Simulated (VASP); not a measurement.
Write the native input for VASP 6.6.1 that does the following.

| Quantity | Value |
| --- | --- |
| Task | single point |
| Functional | PBE |
| Potentials or basis | VASP PAW PBE potentials, release 64 (Br) |
| Cutoff | 500 eV |
| k mesh | 16 × 16 × 16 |
| Occupations | gaussian, width 0.02 eV |
| Spin | no spin polarisation |
| Dipole correction | no |
| Further INCAR settings | ALGO = Normal; EDIFF = 1e-06; NBANDS = 10 |

The structure of Br lies in POSCAR:

```
Br
1.0
    1.8806742493      1.8806742493      1.8806742493
   -1.8806742493      1.8806742493      1.8806742493
   -1.8806742493     -1.8806742493      1.8806742493
Br
1
Direct
    0.0000000000      0.0000000000      0.0000000000
```

These files were run (other wordings do the same):

INCAR

```
PREC = Accurate ; ENCUT = 500
EDIFF = 1E-6 ; ISMEAR = 0
SIGMA = 0.02 ; LREAL = False
LASPH = True ; NELM = 120
ALGO = Normal ; ISIF = 2
LWAVE = False ; LCHARG = True
GGA = PE ; LELF = True
LVHAR = True ; NBANDS = 10
GGA_COMPAT = False
```

KPOINTS

```
regular mesh
0
Gamma
  16 16 16
```

Potentials or basis: VASP PAW PBE potentials, release 64 (Br).

Launch:

```sh
$ cat potpaw_PBE.64/Br/POTCAR > POTCAR
$ mpirun -np 1 vasp_std > vasp.out
```

Results of the run:

* Pressure: 0.0 GPa
* Band gap on the k mesh: zero (an odd number of electrons rules out a gap without spin polarisation)

Caveat: an odd number of electrons without spin polarisation forces a metal; a magnetic or distorted state may lie lower.

It took 15 s on 1 thread of Intel Xeon 8481C, on a shared host, peak memory 0.16 GiB.
